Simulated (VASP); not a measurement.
# CaO (Pm-3m) in VASP: single point with PBE

Aim: the single point of CaO with PBE.

Program: VASP 6.6.1. These are calculated values, not measurements. Logs are shortened: lines on timing, memory, paths and dates and some standing lists are left out, and cuts for length are marked.

## 1. The cell of the first run

The structure is cubic, space group Pm-3m (No. 221). Conventional cell: a = 2.934 Å, b = 2.934 Å, c = 2.934 Å, α = 90.00°, β = 90.00°, γ = 90.00°. Ca (site symmetry m-3m) has 8 O at 2.54 Å and 6 Ca at 2.93 Å within 3.4 Å. Within 3.4 Å of O (site symmetry m-3m) lie 8 Ca at 2.54 Å and 6 O at 2.93 Å.

## 2. Single point, PBE

Input file INCAR:

```
SYSTEM = CaO
PREC     = Accurate       ! precision mode
ENCUT    = 600            ! plane-wave cutoff, eV
EDIFF    = 1E-6           ! SCF threshold, eV
ISMEAR   = 0              ! smearing method
SIGMA    = 0.02           ! smearing width, eV
LREAL    = .False.        ! projectors in reciprocal space
LASPH    = .True.         ! aspherical terms in the spheres
NELM     = 120            ! most SCF steps
ALGO     = Normal         ! electronic algorithm
ISIF     = 2              ! what is computed and relaxed
LWAVE    = .False.        ! write WAVECAR
LCHARG   = .False.        ! write CHGCAR
GGA      = PE             ! functional
NBANDS   = 15             ! bands
GGA_COMPAT= .False.
```

Input file KPOINTS:

```
regular mesh
0
Gamma
  8 8 8
  0 0 0
```

Input file POSCAR:

```
CaO
1.0
    2.9344159944      0.0000000000      0.0000000000
    0.0000000000      2.9344159944      0.0000000000
    0.0000000000      0.0000000000      2.9344159944
Ca O
1 1
Direct
    0.5000000000      0.5000000000      0.5000000000
    0.0000000000      0.0000000000      0.0000000000
```

Potentials or basis: VASP PAW PBE potentials, release 64 (Ca_sv, O).

The run is started by

```console
$ cat potpaw_PBE.64/Ca_sv/POTCAR potpaw_PBE.64/O/POTCAR > POTCAR
$ mpirun -np 1 vasp_std > vasp.out
```

OUTCAR:

```text
SYSTEM = CaO
   PREC = Accurate
   ENCUT = 600
   EDIFF = 1E-6
   ISMEAR = 0
   LREAL = .False.
   LASPH = .True.
   NELM = 120
   ISIF = 2
   GGA = PE

 ion  position               nearest neighbor table
   1  0.500  0.500  0.500-   2 2.54   2 2.54   2 2.54   2 2.54   2 2.54   2 2.54   2 2.54   2 2.54

   2  0.000  0.000  0.000-   1 2.54   1 2.54   1 2.54   1 2.54   1 2.54   1 2.54   1 2.54   1 2.54

  LATTYP: Found a simple cubic cell.
 ALAT       =     2.9344159944

  Lattice vectors:

 A1 = (   2.9344159944,   0.0000000000,   0.0000000000)
 A2 = (   0.0000000000,   2.9344159944,   0.0000000000)
 A3 = (   0.0000000000,   0.0000000000,   2.9344159944)

Analysis of symmetry for initial positions (statically):
=====================================================================
 Subroutine PRICEL returns:
 Original cell was already a primitive cell.

 Routine SETGRP: Setting up the symmetry group for a
 simple cubic supercell.

 Subroutine GETGRP returns: Found 48 space group operations
 (whereof 48 operations were pure point group operations)
 out of a pool of 48 trial point group operations.

The static configuration has the point symmetry O_h .

Analysis of symmetry for dynamics (positions and initial velocities):
=====================================================================
 Subroutine PRICEL returns:
 Original cell was already a primitive cell.

 Routine SETGRP: Setting up the symmetry group for a
 simple cubic supercell.

 Subroutine GETGRP returns: Found 48 space group operations
 (whereof 48 operations were pure point group operations)
 out of a pool of 48 trial point group operations.

The dynamic configuration has the point symmetry O_h .

 Subroutine INISYM returns: Found 48 space group operations
 (whereof 48 operations are pure point group operations),
 and found     1 'primitive' translations

----------------------------------------------------------------------------------------

                                     Primitive cell

  volume of cell :      25.2677

  direct lattice vectors                    reciprocal lattice vectors
     2.934415994  0.000000000  0.000000000     0.340783312  0.000000000  0.000000000
     0.000000000  2.934415994  0.000000000     0.000000000  0.340783312  0.000000000
     0.000000000  0.000000000  2.934415994     0.000000000  0.000000000  0.340783312

  length of vectors
     2.934415994  2.934415994  2.934415994     0.340783312  0.340783312  0.340783312

  position of ions in fractional coordinates (direct lattice)
     0.500000000  0.500000000  0.500000000
     0.000000000  0.000000000  0.000000000

  ion indices of the primitive-cell ions
   primitive index   ion index
                 1           1
                 2           2

----------------------------------------------------------------------------------------

 KPOINTS: regular mesh

Automatic generation of k-mesh.
 Grid dimensions read from file:
 generate k-points for:    8    8    8

 Generating k-lattice:

  Cartesian coordinates                     Fractional coordinates (reciprocal lattice)
     0.042597914  0.000000000  0.000000000     0.125000000  0.000000000  0.000000000
     0.000000000  0.042597914  0.000000000     0.000000000  0.125000000  0.000000000
     0.000000000  0.000000000  0.042597914     0.000000000  0.000000000  0.125000000

  Length of vectors
     0.042597914  0.042597914  0.042597914

  Shift w.r.t. Gamma in fractional coordinates (k-lattice)
     0.000000000  0.000000000  0.000000000

 Subroutine IBZKPT returns following result:
 ===========================================

 Found     35 irreducible k-points:

 Following reciprocal coordinates:
            Coordinates               Weight
  0.000000  0.000000  0.000000      1.000000
  0.125000  0.000000  0.000000      6.000000
  0.250000  0.000000  0.000000      6.000000
  0.375000  0.000000  0.000000      6.000000
  0.500000  0.000000  0.000000      3.000000
  0.125000  0.125000  0.000000     12.000000
[... 16 lines left out ...]
  0.375000  0.375000  0.125000     24.000000
  0.500000  0.375000  0.125000     24.000000
 [... further k-points ...]
   k-points           NKPTS =     35   k-points in BZ     NKDIM =     35   number of bands    NBANDS=     15
   number of dos      NEDOS =    301   number of ions     NIONS =      2
   total plane-waves  NPLWV =  13824
   dimension x,y,z NGX =    24 NGY =   24 NGZ =   24
   dimension x,y,z NGXF=    48 NGYF=   48 NGZF=   48
   ions per type =               1   1
   NGX,Y,Z   is equivalent  to a cutoff of  13.60, 13.60, 13.60 a.u.
   NGXF,Y,Z  is equivalent  to a cutoff of  27.19, 27.19, 27.19 a.u.
 SYSTEM =  CaO
   PREC   = accura    normal or accurate (medium, high low for compatibility)
   ISTART =      0    job   : 0-new  1-cont  2-samecut
   ICHARG =      2    charge: 1-file 2-atom 10-const
   ISPIN  =      1    spin polarized calculation?
   LNONCOLLINEAR =      F non collinear calculations
   LSORBIT =      F    spin-orbit coupling
   LASPH  =      T    aspherical Exc in radial PAW
   ENCUT  =  600.0 eV  44.10 Ry    6.64 a.u.   5.86  5.86  5.86*2*pi/ulx,y,z
   NELM   =    120;   NELMIN=  2; NELMDL= -5     # of ELM steps
   EDIFF  = 0.1E-05   stopping-criterion for ELM
   LREAL  =      F    real-space projection
   EDIFFG = 0.1E-04   stopping-criterion for IOM
   NSW    =      0    number of steps for IOM
   IBRION =     -1    ionic relax: 0-MD 1-quasi-New 2-CG
   NFREE  =      0    steps in history (QN), initial steepest desc. (CG)
   ISIF   =      2    stress and relaxation
   ISYM   =      2    0-nonsym 1-usesym 2-fastsym
   POTIM  = 0.5000    time-step for ionic-motion
   TEBEG  =    0.0;   TEEND  =   0.0 temperature during run
   PSTRESS=    0.0 pullay stress
   NELECT =      16.0000    total number of electrons
   NUPDOWN=      -1.0000    fix difference up-down
   EMIN   =  10.00;   EMAX   =-10.00  energy-range for DOS
   EFERMI =   0.00;   METHOD = LEGACY
   ISMEAR =     0;   SIGMA  =   0.02  broadening in eV -4-tet -1-fermi 0-gaus
   EFERMI_NEDOS =   21; number of points for ismear=-14 and -15
   IALGO  =     38    algorithm
   IMIX   =      4    mixing-type and parameters
     AMIX     =   0.40;   BMIX     =  1.00
     AMIX_MAG =   1.60;   BMIX_MAG =  1.00
  volume/ion in A,a.u.               =      12.63        85.26
  Fermi-wavevector in a.u.,A,eV,Ry     =   1.405810  2.656595 26.889199  1.976300
  Thomas-Fermi vector in A             =   2.528233
   LORBIT       =      0    0 simple, 1 ext, 2 COOP (PROOUT), +10 PAW based schemes
   GGA     = PE    functional components
   LHFCALC =     F    Hartree Fock is set to
   AEXX    =    0.0000 exact exchange contribution
   IVDW    =     0    specifies the selected vdW correction
   LEPSILON=     F    determine dielectric tensor
   LRPA    =     F    only Hartree local field effects (RPA)
 non-spin polarized calculation
 Gauss-broadening in eV      SIGMA  =   0.02
  energy-cutoff  :      600.00
  volume of cell :       25.27
 maximum number of plane-waves:       860
 NGX is ok and might be reduce to    24

 number of electron      15.9999994 magnetization

 Free energy of the ion-electron system (eV)
  ---------------------------------------------------
  ext. energy  EPLUGINS =         0.00000000
  ---------------------------------------------------
  free energy    TOTEN  =       -11.82827274 eV

  energy without entropy =      -11.82827274  energy(sigma->0) =      -11.82827274

 E-fermi :   4.2182     XC(G=0): -11.0965

 val. band max:        3.9633348831   @ k =   0.5000   0.5000   0.0000
 cond. band min:       6.7317462017   @ k =   0.0000   0.0000   0.0000
 fundamental gap:      2.7684113186
 Fermi energy:         4.2182082012

 k-point     1 :       0.0000    0.0000    0.0000
  band No.  band energies     occupation
      1     -35.4111      2.00000
      2     -15.8994      2.00000
      3     -15.8994      2.00000
      4     -15.8994      2.00000
      5     -12.3929      2.00000
      6       3.6545      2.00000
      7       3.6545      2.00000
      8       3.6545      2.00000
      9       6.7317      0.00000
     10       6.7317      0.00000
     11       8.8276      0.00000
     12      12.2147      0.00000
     13      12.2147      0.00000
     14      12.2147      0.00000
     15      22.8566      0.00000

 k-point     2 :       0.1250    0.0000    0.0000
  band No.  band energies     occupation
      1     -35.3893      2.00000
      2     -16.1363      2.00000
      3     -15.8828      2.00000
      4     -15.8828      2.00000
      5     -12.2058      2.00000
      6       2.9172      2.00000
      7       3.5906      2.00000
      8       3.5906      2.00000
      9       6.8533      0.00000
     10       7.3885      0.00000
     11       9.4719      0.00000
     12      12.1477      0.00000
     13      12.1477      0.00000
     14      12.2544      0.00000
     15      21.9939      0.00000

 k-point     3 :       0.2500    0.0000    0.0000
  band No.  band energies     occupation
      1     -35.3361      2.00000
      2     -16.6399      2.00000
      3     -15.8426      2.00000
      4     -15.8426      2.00000
      5     -11.8053      2.00000
      6       1.6310      2.00000
      7       3.4317      2.00000
      8       3.4317      2.00000
      9       7.1694      0.00000
     10       8.8481      0.00000
     11      10.8485      0.00000
     12      12.0212      0.00000
     13      12.0212      0.00000
     14      12.3520      0.00000
     15      20.3088      0.00000
[... 343 lines left out ...]
 k-point    23 :       0.3750    0.3750    0.1250
  band No.  band energies     occupation
      1     -35.1444      2.00000
      2     -16.7251      2.00000
      3     -16.6261      2.00000
      4     -15.8629      2.00000
      5     -11.5763      2.00000
      6       1.5600      2.00000
      7       1.8652      2.00000
      8       3.2420      2.00000
      9       8.5889      0.00000
     10       9.5035      0.00000
     11      10.7330      0.00000
     12      11.1672      0.00000
     13      12.1955      0.00000
     14      15.5051      0.00000
     15      19.0619      0.00000

 k-point    24 :       0.5000    0.3750    0.1250
  band No.  band energies     occupation
      1     -35.1238      2.00000
      2     -16.8159      2.00000
      3     -16.6113      2.00000
      4     -15.8457      2.00000
      5     -11.6053      2.00000
      6       1.5066      2.00000
      7       1.8383      2.00000
      8       3.2844      2.00000
      9       8.4973      0.00000
     10       9.3454      0.00000
     11      10.7296      0.00000
     12      10.8786      0.00000
     13      12.7875      0.00000
     14      17.1240      0.00000
     15      17.2694      0.00000

 [... further k-points ...]

------------------------ aborting loop because EDIFF is reached ----------------------------------------

  FORCE on cell =-STRESS in cart. coord.  units (eV):
  Direction    XX          YY          ZZ          XY          YZ          ZX
  --------------------------------------------------------------------------------------
  -------------------------------------------------------------------------------------
  Total        0.0697336      0.0697336      0.0697336      0.0000000     -0.0000000      0.0000000
  in kB        4.4216846      4.4216846      4.4216846      0.0000000     -0.0000000      0.0000000
  external PRESSURE =       4.4216846 kB  Pullay stress =       0.0000000 kB

 VOLUME and BASIS-vectors are now :
 -----------------------------------------------------------------------------
  energy-cutoff  :      600.00
  volume of cell :       25.27
      direct lattice vectors                 reciprocal lattice vectors
     2.934415994  0.000000000  0.000000000     0.340783312  0.000000000  0.000000000
     0.000000000  2.934415994  0.000000000     0.000000000  0.340783312  0.000000000
     0.000000000  0.000000000  2.934415994     0.000000000  0.000000000  0.340783312

 POSITION                                       TOTAL-FORCE (eV/Angst)
 -----------------------------------------------------------------------------------
      1.46721      1.46721      1.46721         0.000000      0.000000      0.000000
      0.00000      0.00000      0.00000         0.000000      0.000000      0.000000
 -----------------------------------------------------------------------------------
    total drift:                                0.000000      0.000000     -0.000000

  FREE ENERGIE OF THE ION-ELECTRON SYSTEM (eV)
  ---------------------------------------------------
  free  energy   TOTEN  =       -11.8282727447 eV

  energy  without entropy=      -11.8282727447  energy(sigma->0) =      -11.82827274
```

It took 15 s on 1 thread of AMD EPYC 7R43 (Zen 3), shared host; peak memory 0.11 GiB.

Results:

```
Free energy            : -11.8283 eV
Pressure               : 0.4 GPa
Band gap on the k mesh : 2.77 eV (least direct gap 3.08 eV)
```
